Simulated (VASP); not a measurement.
# CsH (F-43m) in VASP: notebook

Runs on CsH. Level: PBEsol. Tasks: single point.

Everything below comes from runs of VASP 6.6.1. Logs are shortened: lines on timing, memory, paths and dates and some standing lists are left out, and cuts for length are marked.

## Step 1: The cell of the first run

It takes space group F-43m (No. 216, cubic). Conventional cell: a = 6.990 Å, b = 6.990 Å, c = 6.990 Å, α = 90.00°, β = 90.00°, γ = 90.00°. Within 4.0 Å of Cs (site symmetry -43m) lie 4 H at 3.03 Å. H (site symmetry -43m) has 4 Cs at 3.03 Å within 4.0 Å.

## Step 2: Single point, PBEsol

Input file INCAR:

```
SYSTEM = CsH
PREC = Accurate ; ENCUT = 500
EDIFF = 1E-6 ; ISMEAR = 0
SIGMA = 0.01 ; LREAL = .False.
LASPH = .True. ; NELM = 120
ALGO = Normal ; ISIF = 2
LWAVE = .False. ; LCHARG = .False.
GGA = PS ; NBANDS = 12
ISYM = 0 ; GGA_COMPAT = .False.
```

Input file KPOINTS:

```
Automatic mesh
0
Gamma
  4 4 4
  0.5 0.5 0.5
```

Input file POSCAR:

```
CsH
1.0
    0.0000000000      3.4951746506      3.4951746506
    3.4951746506      0.0000000000      3.4951746506
    3.4951746506      3.4951746506      0.0000000000
Cs H
1 1
Direct
    0.0000000000      0.0000000000      0.0000000000
    0.2500000000      0.2500000000      0.2500000000
```

Potentials or basis: VASP PAW PBE potentials, release 64 (Cs_sv, H).

Started as:

```console
> cat potpaw_PBE.64/Cs_sv/POTCAR potpaw_PBE.64/H/POTCAR > POTCAR
> mpirun -np 1 vasp_std > vasp.out
```

OUTCAR:

```text
SYSTEM = CsH
   PREC = Accurate
   ENCUT = 500
   EDIFF = 1E-6
   ISMEAR = 0
   LREAL = .False.
   LASPH = .True.
   NELM = 120
   ISIF = 2
   GGA = PS
   ISYM = 0

 ion  position               nearest neighbor table
   1  0.000  0.000  0.000-
   2  0.250  0.250  0.250-

IMPORTANT INFORMATION: All symmetrisations will be switched off!
NOSYMM: (Re-)initialisation of all symmetry stuff for point group C_1.

----------------------------------------------------------------------------------------

                                     Primitive cell

  volume of cell :      85.3958

  direct lattice vectors                    reciprocal lattice vectors
     0.000000000  3.495174651  3.495174651    -0.143054368  0.143054368  0.143054368
     3.495174651  0.000000000  3.495174651     0.143054368 -0.143054368  0.143054368
     3.495174651  3.495174651  0.000000000     0.143054368  0.143054368 -0.143054368

  length of vectors
     4.942923394  4.942923394  4.942923394     0.247777433  0.247777433  0.247777433

  position of ions in fractional coordinates (direct lattice)
     0.000000000  0.000000000  0.000000000
     0.250000000  0.250000000  0.250000000

  ion indices of the primitive-cell ions
   primitive index   ion index
                 1           1
                 2           2

----------------------------------------------------------------------------------------

 KPOINTS: Automatic mesh

Automatic generation of k-mesh.
 Grid dimensions read from file:
 generate k-points for:    4    4    4

 Generating k-lattice:

  Cartesian coordinates                     Fractional coordinates (reciprocal lattice)
    -0.035763592  0.035763592  0.035763592     0.250000000  0.000000000  0.000000000
     0.035763592 -0.035763592  0.035763592     0.000000000  0.250000000  0.000000000
     0.035763592  0.035763592 -0.035763592     0.000000000  0.000000000  0.250000000

  Length of vectors
     0.061944358  0.061944358  0.061944358

  Shift w.r.t. Gamma in fractional coordinates (k-lattice)
     0.500000000  0.500000000  0.500000000

 Subroutine IBZKPT returns following result:
 ===========================================

 Found    128 irreducible k-points:

 Following reciprocal coordinates:
            Coordinates               Weight
  0.125000  0.125000  0.125000      2.000000
  0.125000  0.000000  0.000000      2.000000
  0.000000  0.000000 -0.125000      2.000000
  0.000000  0.125000  0.000000      2.000000
  0.375000  0.125000  0.125000      2.000000
[... 48 lines left out ...]
   PSTRESS=    0.0 pullay stress
   NELECT =      10.0000    total number of electrons
   NUPDOWN=      -1.0000    fix difference up-down
   EMIN   =  10.00;   EMAX   =-10.00  energy-range for DOS
   EFERMI =   0.00;   METHOD = LEGACY
   ISMEAR =     0;   SIGMA  =   0.01  broadening in eV -4-tet -1-fermi 0-gaus
   EFERMI_NEDOS =   21; number of points for ismear=-14 and -15
   IALGO  =     38    algorithm
   IMIX   =      4    mixing-type and parameters
     AMIX     =   0.40;   BMIX     =  1.00
     AMIX_MAG =   1.60;   BMIX_MAG =  1.00
  volume/ion in A,a.u.               =      42.70       288.14
  Fermi-wavevector in a.u.,A,eV,Ry     =   0.800933  1.513543  8.728042  0.641493
  Thomas-Fermi vector in A             =   1.908323
   LORBIT       =      0    0 simple, 1 ext, 2 COOP (PROOUT), +10 PAW based schemes
   GGA     = PS    functional components
   LHFCALC =     F    Hartree Fock is set to
   AEXX    =    0.0000 exact exchange contribution
   IVDW    =     0    specifies the selected vdW correction
   LEPSILON=     F    determine dielectric tensor
   LRPA    =     F    only Hartree local field effects (RPA)
 non-spin polarized calculation
 Gauss-broadening in eV      SIGMA  =   0.01
  energy-cutoff  :      500.00
  volume of cell :       85.40
 maximum number of plane-waves:      2185
   NGX = 17   NGY = 17   NGZ = 17

 number of electron      10.0000000 magnetization

 number of electron       9.9999998 magnetization

 Free energy of the ion-electron system (eV)
  ---------------------------------------------------
  ext. energy  EPLUGINS =         0.00000000
  ---------------------------------------------------
  free energy    TOTEN  =        -4.43366233 eV

  energy without entropy =       -4.43366233  energy(sigma->0) =       -4.43366233

 E-fermi :  -0.9487     XC(G=0):  -6.1630

 val. band max:       -1.0720179710   @ k =   0.3750   0.1250  -0.3750
 cond. band min:       1.8883279160   @ k =  -0.3750   0.0000   0.5000
 fundamental gap:      2.9603458870
 Fermi energy:        -0.9487357348

 k-point     1 :       0.1250    0.1250    0.1250
  band No.  band energies     occupation
      1     -22.1865      2.00000
      2      -8.9088      2.00000
      3      -8.8523      2.00000
      4      -8.8523      2.00000
      5      -1.9895      2.00000
      6       2.6595      0.00000
      7       4.0670      0.00000
      8       4.0670      0.00000
      9       4.6970      0.00000
     10       5.3916      0.00000
     11       5.3916      0.00000
     12       8.2248      0.00000
[... 331 lines left out ...]
 k-point    24 :       0.5000    0.0000   -0.1250
  band No.  band energies     occupation
      1     -22.1633      2.00000
      2      -9.2222      2.00000
      3      -8.9313      2.00000
      4      -8.9058      2.00000
      5      -1.2752      2.00000
      6       2.5181      0.00000
      7       3.4497      0.00000
      8       4.1062      0.00000
      9       5.9438      0.00000
     10       6.3103      0.00000
     11       6.6169      0.00000
     12       7.0555      0.00000

 [... further k-points ...]

------------------------ aborting loop because EDIFF is reached ----------------------------------------

  FORCE on cell =-STRESS in cart. coord.  units (eV):
  Direction    XX          YY          ZZ          XY          YZ          ZX
  --------------------------------------------------------------------------------------
  -------------------------------------------------------------------------------------
  Total       -0.2067316     -0.2067320     -0.2067287      0.0000180     -0.0000017     -0.0000057
  in kB       -3.8786520     -3.8786587     -3.8785970      0.0003374     -0.0000327     -0.0001066
  external PRESSURE =      -3.8786359 kB  Pullay stress =       0.0000000 kB

 VOLUME and BASIS-vectors are now :
 -----------------------------------------------------------------------------
  energy-cutoff  :      500.00
  volume of cell :       85.40
      direct lattice vectors                 reciprocal lattice vectors
     0.000000000  3.495174651  3.495174651    -0.143054368  0.143054368  0.143054368
     3.495174651  0.000000000  3.495174651     0.143054368 -0.143054368  0.143054368
     3.495174651  3.495174651  0.000000000     0.143054368  0.143054368 -0.143054368

 POSITION                                       TOTAL-FORCE (eV/Angst)
 -----------------------------------------------------------------------------------
      0.00000      0.00000      0.00000         0.000000      0.000001     -0.000003
      1.74759      1.74759      1.74759        -0.000000     -0.000001      0.000003
 -----------------------------------------------------------------------------------
    total drift:                               -0.000001      0.000001      0.000000

  FREE ENERGIE OF THE ION-ELECTRON SYSTEM (eV)
  ---------------------------------------------------
  free  energy   TOTEN  =        -4.4336623337 eV

  energy  without entropy=       -4.4336623337  energy(sigma->0) =       -4.43366233
```

OSZICAR:

```text
N       E                     dE             d eps       ncg     rms          rms(c)
DAV:   1     0.476685690584E+02    0.47669E+02   -0.36719E+03  3072   0.634E+02
DAV:   2    -0.537728156543E+00   -0.48206E+02   -0.45749E+02  3940   0.108E+02
DAV:   3    -0.525601057098E+01   -0.47183E+01   -0.47099E+01  3876   0.379E+01
DAV:   4    -0.530843206383E+01   -0.52421E-01   -0.52417E-01  3572   0.464E+00
DAV:   5    -0.530870863071E+01   -0.27657E-03   -0.27657E-03  4020   0.335E-01    0.371E+00
DAV:   6    -0.455321860868E+01    0.75549E+00   -0.56180E-01  3484   0.272E+00    0.159E+00
DAV:   7    -0.439980654245E+01    0.15341E+00   -0.86486E-01  3504   0.272E+00    0.790E-01
DAV:   8    -0.445207120527E+01   -0.52265E-01   -0.16066E-01  3400   0.135E+00    0.678E-01
DAV:   9    -0.443253086934E+01    0.19540E-01   -0.61978E-02  3824   0.858E-01    0.686E-02
DAV:  10    -0.443396481008E+01   -0.14339E-02   -0.84547E-03  3368   0.301E-01    0.135E-01
DAV:  11    -0.443364965126E+01    0.31516E-03   -0.20181E-03  3612   0.155E-01    0.133E-02
DAV:  12    -0.443365946700E+01   -0.98157E-05   -0.17505E-04  3664   0.560E-02    0.429E-03
DAV:  13    -0.443366140811E+01   -0.19411E-05   -0.48605E-06  3440   0.100E-02    0.192E-03
DAV:  14    -0.443366233374E+01   -0.92563E-06   -0.14195E-06  3748   0.503E-03
   1 F= -.44336623E+01 E0= -.44336623E+01  d E =-.104255E-68
```

Wall time 2.1 min (1 thread of Intel Xeon 8481C, shared host); peak memory 0.27 GiB.

Results:

```yaml
Free_energy: -4.4337 eV
Pressure: -0.4 GPa
Band_gap_on_the_k_mesh: 2.96 eV (least direct gap 2.98 eV)
```

Levels at points of the mesh, in eV from the valence-band top:
```
           k point  band 2  band 3  band 4  band 5  band 6  band 7  band 8  band 9
(0.12, 0.12, 0.12)   -7.84   -7.78   -7.78   -0.92    3.73    5.14    5.14    5.77
```

Caveat: the structure was generated, so it needn't be the stable form of CsH; the PAW data sets were made with another functional, which shifts forces and pressure a little; spin-orbit coupling is left out, which moves the levels of the heavy elements; a shifted mesh leaves out Γ, where band edges can lie. A k mesh can miss the band edges.

## Step 3: Single point, PBEsol

Input file INCAR:

```
PREC = Accurate ; ENCUT = 500
EDIFF = 1E-6 ; ISMEAR = -1
SIGMA = 0.001 ; LREAL = False
LASPH = True ; NELM = 120
ALGO = Normal ; ISIF = 2
LWAVE = False ; LCHARG = False
GGA = PS ; NBANDS = 12
GGA_COMPAT = False
```

Input file KPOINTS:

```
Automatic mesh
0
Gamma
  4 4 4
```

POSCAR is that of step 2.

Potentials or basis: VASP PAW PBE potentials, release 64 (Cs_sv, H).

Started as:

```console
> cat potpaw_PBE.64/Cs_sv/POTCAR potpaw_PBE.64/H/POTCAR > POTCAR
> mpirun -np 1 vasp_std > vasp.out
```

Run time: 16 s. Hardware: 1 thread of Intel Xeon (Emerald Rapids), shared host; peak memory 0.2 GiB.

The run converged. Its results:

| Property | Result |
| --- | --- |
| Free energy | -4.4336 eV |
| Pressure | -0.4 GPa |
| Band gap on the k mesh | 2.77 eV (least direct gap 2.81 eV) |

Levels at points of the mesh, in eV from the valence-band top:
| k point | band 2 | band 3 | band 4 | band 5 | band 6 | band 7 | band 8 | band 9 |
| --- | --- | --- | --- | --- | --- | --- | --- | --- |
| (0.00, 0.00, 0.00) | -7.81 | -7.81 | -7.81 | -1.10 | 4.21 | 5.00 | 5.00 | 5.00 |
| (0.50, 0.00, 0.00) | -8.21 | -7.86 | -7.86 | -0.30 | 3.57 | 4.94 | 4.94 | 6.32 |
| (0.50, 0.50, 0.00) | -8.20 | -7.94 | -7.94 | -0.04 | 2.77 | 4.31 | 7.49 | 7.49 |

Caveat: the structure was generated, so it needn't be the stable form of CsH; the PAW data sets were made with another functional, which shifts forces and pressure a little; spin-orbit coupling is left out, which moves the levels of the heavy elements. A k mesh can miss the band edges.
